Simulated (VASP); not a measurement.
Here is a VASP 6.6.1 calculation.

INCAR

```
PREC = Accurate
ENCUT = 520
EDIFF = 1E-6
ISMEAR = 0
SIGMA = 0.05
LREAL = F
LASPH = T
NELM = 60
ALGO = Normal
ISIF = 2
LWAVE = F
LCHARG = F
GGA = PE
NBANDS = 11
```

KPOINTS

```
Automatic mesh
0
Gamma
  22 22 22
```

POSCAR

```
Ni
1.0
    0.0000000000      1.7670580031      1.7670580031
    1.7670580031      0.0000000000      1.7670580031
    1.7670580031      1.7670580031      0.0000000000
Ni
1
Direct
    0.0000000000      0.0000000000      0.0000000000
```

Potentials or basis: VASP PAW PBE potentials, release 64 (Ni).

Run with:

```console
$ cat potpaw_PBE.64/Ni/POTCAR > POTCAR
$ mpirun -np 1 vasp_std > vasp.out
```

Question: Predict the band gap on the k mesh.

Answer: Zero (bands 5 and 6 overlap by 0.94 eV).

Question: Predict the pressure.

Answer: -3.8 GPa.

Caveat: the cell stands under tension; the run has no spin polarisation. Spin polarisation is off, so any magnetic state and its effect on volume and gap are missing.

Timing: the PBE single point behind this took 57 s on one MPI rank of Intel Xeon 8259CL. The host was shared, so the time is rough.
